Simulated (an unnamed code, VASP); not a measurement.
**In2Sb in VASP and in the unnamed code**

The input INCAR:

```
PREC = Accurate
ENCUT = 520
EDIFF = 1E-6
ISMEAR = 0
SIGMA = 0.1
LREAL = False
LASPH = True
NELM = 80
ALGO = Normal
ISIF = 2
LWAVE = False
LCHARG = False
GGA = PS
NBANDS = 40
```

The input KPOINTS:

```
Automatic mesh
0
Gamma
  2 2 2
```

The input POSCAR:

```
In2Sb
1.0
    5.3792242886      0.0665854592     -0.0890955803
   -2.6319474451      4.5246579374      0.0332282559
   -0.1113309177     -0.0163326838      6.7676131150
In Sb
4 2
Direct
    0.6481520094      0.3217328887      0.2592603316
    0.3408916731      0.6889768391      0.7489397892
    0.0039596329     -0.0172127848      0.5043807197
   -0.0001598438      0.0125958985     -0.0128683433
    0.6709838461      0.3524006150      0.7490176419
    0.3359372039      0.6577829251      0.2627146775
```

Input for the unnamed code:

```yaml
crystal:
  lattice:
    - [5.3792242886, 0.0665854592, -0.0890955803]
    - [-2.6319474451, 4.5246579374, 0.0332282559]
    - [-0.1113309177, -0.0163326838, 6.767613115]
  atoms:
    - { symbol: In, position: [0.6481520094, 0.3217328887, 0.2592603316] }
    - { symbol: In, position: [0.3408916731, 0.6889768391, 0.7489397892] }
    - { symbol: In, position: [0.0039596329, -0.0172127848, 0.5043807197] }
    - { symbol: In, position: [-0.0001598438, 0.0125958985, -0.0128683433] }
    - { symbol: Sb, position: [0.6709838461, 0.352400615, 0.7490176419] }
    - { symbol: Sb, position: [0.3359372039, 0.6577829251, 0.2627146775] }
basis:
  ecutwfc: 420
kpoints:
  mp_grid: { grid: [2, 2, 2] }
hamiltonian:
  xc: pbesol
scf:
  occupations: { method: gaussian, width: 0.1 }
output:
  forces: true
  stress: true
  eigenvalues: true
```

Change from the starting cell: kmesh displaced: [2, 2, 2] Gamma-centred.

Alike in both runs: task single point; functional PBEsol; k mesh 2 × 2 × 2; occupations gaussian, width 0.1 eV; no spin polarisation.

```csv
,VASP,unnamed code
version,VASP 6.6.1,unnamed code
potentials or method,"VASP PAW PBE potentials, release 64 (In_d, Sb), cutoff 520 eV","scalar-relativistic, plane waves, PAW"
valence electrons in the cell,62,82
```

|  | VASP | unnamed code | unnamed code less VASP |
| --- | --- | --- | --- |
| gap on the k mesh at the Fermi level (eV) | none | none | - |
| pressure (GPa) | -2.0 | -2.0 | +0.02 |
| traceless stress, the component that is largest in VASP (GPa) | -1.60 | -1.60 | +0.005 |
| rms of the force components (eV/Å) | 0.122 | 0.122 | -0.0001 |

VASP's potentials were made for PBE, not for PBEsol. Atom by atom the forces differ by 0.001 eV/Å (rms over components). A gap of «none» marks a metal or a gap that the smearing closes. The functional is the same, so the differences come from potentials, cutoffs and numerics. VASP's potentials hold 62 valence electrons a cell and the unnamed code's 82, so a difference there can come from the potentials and not from the codes.

The k mesh is coarse, so the values compare programs but aren't converged. Spin-orbit coupling is off throughout.

Time and hardware:

- unnamed code: 2.4 s of wall time on 1 thread of a virtual AMD Turin (Zen 5), started by `dft run input.yaml --threads 1 --pin off --max-ram 2560MiB --backend cpu --events-out ev --progress --plain --runs-dir out`.

Each run was timed once on a host shared with other jobs, which can slow it. A run may also have computed things that aren't shown. The unnamed code was a development build. These times show the scale of the cost.
